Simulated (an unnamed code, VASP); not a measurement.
MgO2: VASP beside the unnamed code

```
Mg O
1.0
     4.88204    0.00000    0.00000
     0.00000    4.88204    0.00000
     0.00000    0.00000    4.88204
Mg O
4 8
Cartesian
  0.0000 2.4410 2.4410
  2.4410 2.4410 0.0000
  2.4410 0.0000 2.4410
  0.0000 0.0000 0.0000
  2.0099 0.4312 4.4509
  0.4312 4.4509 2.0099
  4.4509 2.0099 0.4312
  2.8722 2.8722 2.8722
  2.0099 2.0099 2.0099
  0.4312 2.8722 4.4509
  4.4509 0.4312 2.8722
  2.8722 4.4509 0.4312
```

Alike in both runs: functional r2SCAN; k mesh 6 × 6 × 6; occupations gaussian, width 0.02 eV; no spin polarisation.

The unnamed code relaxed the structure, and its values are those at the end. VASP's run is a single point on that final structure, the one shown.

|  | VASP | unnamed code |
| --- | --- | --- |
| version | VASP 6.6.1 | unnamed code |
| potentials or method | VASP PAW PBE potentials, release 64 (Mg, O) | scalar-relativistic, plane waves, PAW |
| plane-wave cutoff (eV) | 520 | 500 |
| valence electrons in the cell | 56 | 88 |

|  | VASP | unnamed code | unnamed code less VASP |
| --- | --- | --- | --- |
| gap on the k mesh at the Fermi level (eV) | 4.57 | 4.61 | +0.034 |
| least direct gap on the mesh (eV) | 4.69 | 4.73 | +0.034 |
| pressure (GPa) | -4.3 | -3.9 | +0.32 |
| rms of the force components (eV/Å) | 0.125 | 0.001 | -0.1242 |

VASP's potentials were made for PBE, not for r2SCAN. With one functional, cell and mesh, what is left measures potentials, basis and numerics. VASP's potentials hold 56 valence electrons a cell and the unnamed code's 88, so a difference there can come from the potentials and not from the codes. The unnamed code's warnings: stress scf threshold loose.

Time and hardware:

- unnamed code: 26 s of wall time on 4 threads of an Intel Xeon at 2.7 GHz, started by `dft run input.yaml --threads 4 --pin off --max-ram 10240MiB --backend cpu --events-out ev --progress --plain --runs-dir out`.

Each time is that of a single run on a host shared with other jobs, which can slow it. The unnamed code's time covers its whole relaxation, of 4 steps. The unnamed code was a development build. These times show the scale of the cost.
